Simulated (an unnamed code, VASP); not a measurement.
One calculation of SbAs, two programs

```xyz
4
Lattice="4.9129 0.0000 0.0000 0.0000 3.9448 0.0000 0.0000 0.0000 28.6241" Properties=species:S:1:pos:R:3 pbc="T T T"
As    0.2381    0.0000   10.6982
As    4.6748    0.0000    8.3018
Sb    2.0436    1.9724   10.8759
Sb    2.8693    1.9724    8.1241
```

Alike in both runs: task single point; functional PBE; k mesh 6 × 6 × 1; no spin polarisation.

|  | VASP | unnamed code |
| --- | --- | --- |
| version | VASP 6.6.1 | unnamed code |
| potentials or method | VASP PAW PBE potentials, release 64 (As, Sb) | plane waves, PAW |
| plane-wave cutoff (eV) | 400 | 420 |
| occupations | gaussian, width 0.01 eV | fixed |
| valence electrons in the cell | 20 | 60 |

```tsv
	VASP	unnamed code	unnamed code less VASP
gap on the k mesh at the Fermi level (eV)	0.70	0.72	+0.016
rms of the force components (eV/Å)	0.204	0.173	-0.0316
```

VASP's potentials hold 20 valence electrons a cell and the unnamed code's 60, so a difference there can come from the potentials and not from the codes.

Spin-orbit coupling is off throughout.

Cost of the runs:

|  | VASP | unnamed code |
| --- | --- | --- |
| wall time | not given | 12 s |
| run on | 1 core | 2 threads |
| processor | Intel Xeon 8259CL | Arm Neoverse V2 |
| launch command | `mpirun -np 1 vasp_std > vasp.out` | `dft run input.yaml --threads 2 --pin off --max-ram 2764MiB --backend cpu --events-out ev --progress --plain --runs-dir out` |

Each time is that of a single run on a host shared with other jobs, which can slow it. A time includes anything else that the run computed. The unnamed code was a development build.
